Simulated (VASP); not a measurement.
# B3N2 (Pm-3m) in VASP: relaxation of cell and atoms with PBE

Aim: the relaxation of cell and atoms of B3N2 with PBE.

All numbers are computed with VASP 6.6.1; they aren't measurements. Logs are shortened: lines on timing, memory, paths and dates and some standing lists are left out, and cuts for length are marked.

### Step 1. The cell of the first run

The structure is cubic, space group Pm-3m (No. 221). The conventional cell has a = 3.721 Å, b = 3.721 Å, c = 3.721 Å, α = 90.00°, β = 90.00°, γ = 90.00°. Within 2.5 Å of B (site symmetry 4/mmm) lie 2 N at 1.86 Å. N (site symmetry m-3m) has 12 B at 2.63 Å and 8 N at 3.22 Å within 3.5 Å. N (site symmetry m-3m) has 6 B at 1.86 Å within 2.5 Å.

The cell was generated, and may not be a known phase.

### Step 2. Relaxation of cell and atoms, PBE

INCAR

```
SYSTEM = B3N2
ALGO = Normal
EDIFF = 1E-7
EDIFFG = -0.04
ENCUT = 600
GGA = PE
GGA_COMPAT = .False.
IBRION = 2
ISIF = 3
ISMEAR = 0
LASPH = .True.
LCHARG = .False.
LREAL = .False.
LWAVE = .False.
NELM = 120
NELMIN = 4
NSW = 90
PREC = Accurate
SIGMA = 0.1
```

KPOINTS

```
k-points
0
Gamma
  6 6 6
  0 0 0
```

POSCAR

```
B3N2
1.0
    3.7214662900      0.0000000000      0.0000000000
    0.0000000000      3.7214662900      0.0000000000
    0.0000000000      0.0000000000      3.7214662900
B N
3 2
Direct
    0.5000000000      0.0000000000      0.0000000000
    0.0000000000      0.5000000000      0.0000000000
    0.0000000000      0.0000000000      0.5000000000
    0.5000000000      0.5000000000      0.5000000000
    0.0000000000      0.0000000000      0.0000000000
```

Potentials or basis: VASP PAW PBE potentials, release 64 (B, N).

On the command line:

```bash
$ cat potpaw_PBE.64/B/POTCAR potpaw_PBE.64/N/POTCAR > POTCAR
$ mpirun -np 1 vasp_std > vasp.out
```

OUTCAR:

```text
SYSTEM = B3N2
   EDIFF = 1E-7
   EDIFFG = -0.04
   ENCUT = 600
   GGA = PE
   IBRION = 2
   ISIF = 3
   ISMEAR = 0
   LASPH = .True.
   LREAL = .False.
   NELM = 120
   NELMIN = 4
   NSW = 90
   PREC = Accurate

 ion  position               nearest neighbor table
   1  0.500  0.000  0.000-   5 1.86   5 1.86
   2  0.000  0.500  0.000-   5 1.86   5 1.86
   3  0.000  0.000  0.500-   5 1.86   5 1.86
   4  0.500  0.500  0.500-
   5  0.000  0.000  0.000-   1 1.86   2 1.86   3 1.86   3 1.86   2 1.86   1 1.86

  LATTYP: Found a simple cubic cell.
 ALAT       =     3.7214662900

  Lattice vectors:

 A1 = (   3.7214662900,   0.0000000000,   0.0000000000)
 A2 = (   0.0000000000,   3.7214662900,   0.0000000000)
 A3 = (   0.0000000000,   0.0000000000,   3.7214662900)

Analysis of symmetry for initial positions (statically):
=====================================================================
 Subroutine PRICEL returns:
 Original cell was already a primitive cell.

 Routine SETGRP: Setting up the symmetry group for a
 simple cubic supercell.

 Subroutine GETGRP returns: Found 48 space group operations
 (whereof 48 operations were pure point group operations)
 out of a pool of 48 trial point group operations.

The static configuration has the point symmetry O_h .

Analysis of symmetry for dynamics (positions and initial velocities):
=====================================================================
 Subroutine PRICEL returns:
 Original cell was already a primitive cell.

 Routine SETGRP: Setting up the symmetry group for a
 simple cubic supercell.

 Subroutine GETGRP returns: Found 48 space group operations
 (whereof 48 operations were pure point group operations)
 out of a pool of 48 trial point group operations.

The dynamic configuration has the point symmetry O_h .

 Subroutine INISYM returns: Found 48 space group operations
 (whereof 48 operations are pure point group operations),
 and found     1 'primitive' translations

----------------------------------------------------------------------------------------

                                     Primitive cell

  volume of cell :      51.5397

  direct lattice vectors                    reciprocal lattice vectors
     3.721466290  0.000000000  0.000000000     0.268711288  0.000000000  0.000000000
     0.000000000  3.721466290  0.000000000     0.000000000  0.268711288  0.000000000
     0.000000000  0.000000000  3.721466290     0.000000000  0.000000000  0.268711288

  length of vectors
     3.721466290  3.721466290  3.721466290     0.268711288  0.268711288  0.268711288

  position of ions in fractional coordinates (direct lattice)
     0.500000000  0.000000000  0.000000000
     0.000000000  0.500000000  0.000000000
     0.000000000  0.000000000  0.500000000
     0.500000000  0.500000000  0.500000000
     0.000000000  0.000000000  0.000000000

  ion indices of the primitive-cell ions
   primitive index   ion index
                 1           1
                 2           2
                 3           3
                 4           4
                 5           5

----------------------------------------------------------------------------------------

 KPOINTS: k-points

Automatic generation of k-mesh.
 Grid dimensions read from file:
 generate k-points for:    6    6    6

 Generating k-lattice:

  Cartesian coordinates                     Fractional coordinates (reciprocal lattice)
     0.044785215  0.000000000  0.000000000     0.166666667  0.000000000  0.000000000
     0.000000000  0.044785215  0.000000000     0.000000000  0.166666667  0.000000000
     0.000000000  0.000000000  0.044785215     0.000000000  0.000000000  0.166666667

  Length of vectors
     0.044785215  0.044785215  0.044785215

  Shift w.r.t. Gamma in fractional coordinates (k-lattice)
     0.000000000  0.000000000  0.000000000

 Subroutine IBZKPT returns following result:
 ===========================================

 Found     20 irreducible k-points:

 Following reciprocal coordinates:
            Coordinates               Weight
  0.000000  0.000000  0.000000      1.000000
  0.166667  0.000000  0.000000      6.000000
  0.333333  0.000000  0.000000      6.000000
  0.500000  0.000000  0.000000      3.000000
  0.166667  0.166667  0.000000     12.000000
  0.333333  0.166667  0.000000     24.000000
[... 12 lines left out ...]
  0.500000  0.500000  0.333333      6.000000
  0.500000  0.500000  0.500000      1.000000
   k-points           NKPTS =     20   k-points in BZ     NKDIM =     20   number of bands    NBANDS=     13
   number of dos      NEDOS =    301   number of ions     NIONS =      5
   total plane-waves  NPLWV =  27000
   dimension x,y,z NGX =    30 NGY =   30 NGZ =   30
   dimension x,y,z NGXF=    60 NGYF=   60 NGZF=   60
   ions per type =               3   2
   NGX,Y,Z   is equivalent  to a cutoff of  13.40, 13.40, 13.40 a.u.
   NGXF,Y,Z  is equivalent  to a cutoff of  26.80, 26.80, 26.80 a.u.
 SYSTEM =  B3N2
   PREC   = accura    normal or accurate (medium, high low for compatibility)
   ISTART =      0    job   : 0-new  1-cont  2-samecut
   ICHARG =      2    charge: 1-file 2-atom 10-const
   ISPIN  =      1    spin polarized calculation?
   LNONCOLLINEAR =      F non collinear calculations
   LSORBIT =      F    spin-orbit coupling
   LASPH  =      T    aspherical Exc in radial PAW
   ENCUT  =  600.0 eV  44.10 Ry    6.64 a.u.   7.43  7.43  7.43*2*pi/ulx,y,z
   NELM   =    120;   NELMIN=  4; NELMDL= -5     # of ELM steps
   EDIFF  = 0.1E-06   stopping-criterion for ELM
   LREAL  =      F    real-space projection
   EDIFFG = -.4E-01   stopping-criterion for IOM
   NSW    =     90    number of steps for IOM
   IBRION =      2    ionic relax: 0-MD 1-quasi-New 2-CG
   NFREE  =      1    steps in history (QN), initial steepest desc. (CG)
   ISIF   =      3    stress and relaxation
   ISYM   =      2    0-nonsym 1-usesym 2-fastsym
   POTIM  = 0.5000    time-step for ionic-motion
   TEBEG  =    0.0;   TEEND  =   0.0 temperature during run
   PSTRESS=    0.0 pullay stress
   NELECT =      19.0000    total number of electrons
   NUPDOWN=      -1.0000    fix difference up-down
   EMIN   =  10.00;   EMAX   =-10.00  energy-range for DOS
   EFERMI =   0.00;   METHOD = LEGACY
   ISMEAR =     0;   SIGMA  =   0.10  broadening in eV -4-tet -1-fermi 0-gaus
   EFERMI_NEDOS =   21; number of points for ismear=-14 and -15
   IALGO  =     38    algorithm
   IMIX   =      4    mixing-type and parameters
     AMIX     =   0.40;   BMIX     =  1.00
     AMIX_MAG =   1.60;   BMIX_MAG =  1.00
  volume/ion in A,a.u.               =      10.31        69.56
  Fermi-wavevector in a.u.,A,eV,Ry     =   1.173848  2.218251 18.747735  1.377920
  Thomas-Fermi vector in A             =   2.310255
   LORBIT       =      0    0 simple, 1 ext, 2 COOP (PROOUT), +10 PAW based schemes
   GGA     = PE    functional components
   LHFCALC =     F    Hartree Fock is set to
   AEXX    =    0.0000 exact exchange contribution
   IVDW    =     0    specifies the selected vdW correction
   LEPSILON=     F    determine dielectric tensor
   LRPA    =     F    only Hartree local field effects (RPA)
 conjugate gradient relaxation of ions
 non-spin polarized calculation
 Gauss-broadening in eV      SIGMA  =   0.10
  energy-cutoff  :      600.00
  volume of cell :       51.54
 maximum number of plane-waves:      1743
 NGX is ok and might be reduce to    30

--------------------------------------- Ionic step        1  -------------------------------------------

 number of electron      19.0000001 magnetization

 Free energy of the ion-electron system (eV)
  ---------------------------------------------------
  ext. energy  EPLUGINS =         0.00000000
  ---------------------------------------------------
  free energy    TOTEN  =       -23.03508952 eV

  energy without entropy =      -23.00336409  energy(sigma->0) =      -23.01922680

 E-fermi :   3.9279     XC(G=0): -10.6948

 val. band max:        3.9267330997   @ k =   0.5000   0.3333   0.1667
 cond. band min:       3.9357935473   @ k =   0.3333   0.1667   0.1667
 fundamental gap:      0.0090604476
 Fermi energy:         3.9278934341

 k-point     1 :       0.0000    0.0000    0.0000
  band No.  band energies     occupation
      1     -14.0490      2.00000
      2      -8.8999      2.00000
      3      -3.8076      2.00000
      4      -3.8076      2.00000
      5      -3.8076      2.00000
      6       0.8438      2.00000
      7       1.2028      2.00000
      8       1.2028      2.00000
      9       2.3209      2.00000
     10       2.3209      2.00000
     11       2.3209      2.00000
     12       7.0926      0.00000
     13       7.0926      0.00000

 k-point     2 :       0.1667    0.0000    0.0000
  band No.  band energies     occupation
      1     -13.9623      2.00000
      2      -9.0220      2.00000
      3      -4.1697      2.00000
      4      -3.7017      2.00000
      5      -3.7017      2.00000
      6       0.0260      2.00000
      7       1.3384      2.00000
      8       2.1579      2.00000
      9       2.2379      2.00000
     10       2.2379      2.00000
     11       3.3048      2.00000
     12       6.5998      0.00000
     13       6.7581      0.00000
[... 386 lines left out ...]
 POSITION                                       TOTAL-FORCE (eV/Angst)
 -----------------------------------------------------------------------------------
      1.67886      0.00000     -0.00000        -0.000000     -0.000000      0.000000
      0.00000      1.67886      0.00000         0.000000     -0.000000      0.000000
      0.00000      0.00000      1.67886         0.000000     -0.000000      0.000000
      1.67886      1.67886      1.67886         0.000000      0.000000      0.000000
      0.00000      0.00000      0.00000         0.000000     -0.000000      0.000000
 -----------------------------------------------------------------------------------
    total drift:                                0.000000      0.000000      0.000000

  FREE ENERGIE OF THE ION-ELECTRON SYSTEM (eV)
  ---------------------------------------------------
  free  energy   TOTEN  =       -24.7222350943 eV

  energy  without entropy=      -24.7088010086  energy(sigma->0) =      -24.71551805

--------------------------------------- Ionic step        4  -------------------------------------------

 number of electron      18.9999999 magnetization

 Free energy of the ion-electron system (eV)
  ---------------------------------------------------
  ext. energy  EPLUGINS =         0.00000000
  ---------------------------------------------------
  free energy    TOTEN  =       -24.72290802 eV

  energy without entropy =      -24.70870979  energy(sigma->0) =      -24.71580890

 E-fermi :   7.5030     XC(G=0): -12.0642

 val. band max:        7.4648929985   @ k =   0.1667   0.0000   0.0000
 cond. band min:       7.5313685572   @ k =   0.1667   0.1667   0.0000
 fundamental gap:      0.0664755587
 Fermi energy:         7.5029737795

 k-point     1 :       0.0000    0.0000    0.0000
  band No.  band energies     occupation
      1     -13.8278      2.00000
      2      -6.7201      2.00000
      3      -3.0913      2.00000
      4      -3.0913      2.00000
      5      -3.0913      2.00000
      6       4.7490      2.00000
      7       4.7490      2.00000
      8       4.7490      2.00000
      9       5.0103      2.00000
     10       5.0103      2.00000
     11       6.0589      2.00000
     12      11.0475      0.00000
     13      11.0475      0.00000

 k-point     2 :       0.1667    0.0000    0.0000
  band No.  band energies     occupation
      1     -13.6878      2.00000
      2      -7.1508      2.00000
      3      -3.0083      2.00000
      4      -2.9415      2.00000
      5      -2.9415      2.00000
      6       3.1838      2.00000
      7       4.5882      2.00000
      8       4.5882      2.00000
      9       5.2305      2.00000
     10       6.2657      2.00000
     11       7.4649      1.40980
     12      10.3478      0.00000
     13      10.5064      0.00000
[... 299 lines left out ...]
 VOLUME and BASIS-vectors are now :
 -----------------------------------------------------------------------------
  energy-cutoff  :      600.00
  volume of cell :       37.61
      direct lattice vectors                 reciprocal lattice vectors
     3.350438683  0.000000000 -0.000000000     0.298468378 -0.000000000 -0.000000000
     0.000000000  3.350438683  0.000000000    -0.000000000  0.298468378 -0.000000000
     0.000000000  0.000000000  3.350438683     0.000000000 -0.000000000  0.298468378

 POSITION                                       TOTAL-FORCE (eV/Angst)
 -----------------------------------------------------------------------------------
      1.67522      0.00000     -0.00000        -0.000000     -0.000000      0.000000
      0.00000      1.67522      0.00000        -0.000000     -0.000000      0.000000
      0.00000      0.00000      1.67522        -0.000000     -0.000000      0.000000
      1.67522      1.67522      1.67522         0.000000      0.000000      0.000000
      0.00000      0.00000      0.00000        -0.000000     -0.000000      0.000000
 -----------------------------------------------------------------------------------
    total drift:                                0.000000      0.000000      0.000000

  FREE ENERGIE OF THE ION-ELECTRON SYSTEM (eV)
  ---------------------------------------------------
  free  energy   TOTEN  =       -24.7229080168 eV

  energy  without entropy=      -24.7087097883  energy(sigma->0) =      -24.71580890

 reached required accuracy - stopping structural energy minimisation
```

Wall time 41 s (1 thread of Intel Xeon 8481C, shared host); peak memory 0.17 GiB.

What came out:

```yaml
Free_energy: -24.7229 eV
Relaxed_volume: 7.52 Å³/atom
Relaxed_cell: a = 3.350 Å, b = 3.350 Å, c = 3.350 Å, α = 90.00°, β = 90.00°, γ = 90.00°
Space_group_after_relaxing_to_0.1_Å: Pm-3m (No. 221)
Energy_gained_by_relaxing: 337.6 meV/atom
Ionic_steps: 4
Pressure_after_relaxing: 0.1 GPa
Band_gap_on_the_k_mesh: zero (an odd number of electrons rules out a gap without spin polarisation)
```

Step by step:
```csv
step,energy change (eV),largest force (eV/Å),pressure (GPa),volume (Å³)
1,0.0000,0.0000,-29.25,51.54
2,-1.6721,0.0000,-4.48,38.74
3,-1.6871,0.0000,-0.94,37.86
4,-1.6878,0.0000,0.06,37.61
```

Final structure:
```cif
data_structure
_symmetry_space_group_name_H-M 'P 1'
_symmetry_Int_Tables_number 1
_cell_length_a 3.3504
_cell_length_b 3.3504
_cell_length_c 3.3504
_cell_angle_alpha 90.000
_cell_angle_beta 90.000
_cell_angle_gamma 90.000
_cell_volume 37.61
loop_
_atom_site_label
_atom_site_type_symbol
_atom_site_fract_x
_atom_site_fract_y
_atom_site_fract_z
_atom_site_occupancy
B1 B 0.50000 0.00000 0.00000 1
B2 B 0.00000 0.50000 0.00000 1
B3 B 0.00000 0.00000 0.50000 1
N1 N 0.50000 0.50000 0.50000 1
N2 N 0.00000 0.00000 0.00000 1
```

Caveat: the volume moved by over 15 % at a fixed basis, so the end points are rough; an odd number of electrons without spin polarisation forces a metal; a magnetic or distorted state may lie lower.

The gap in the log of VASP goes by the Fermi energy; the results here count the filled bands.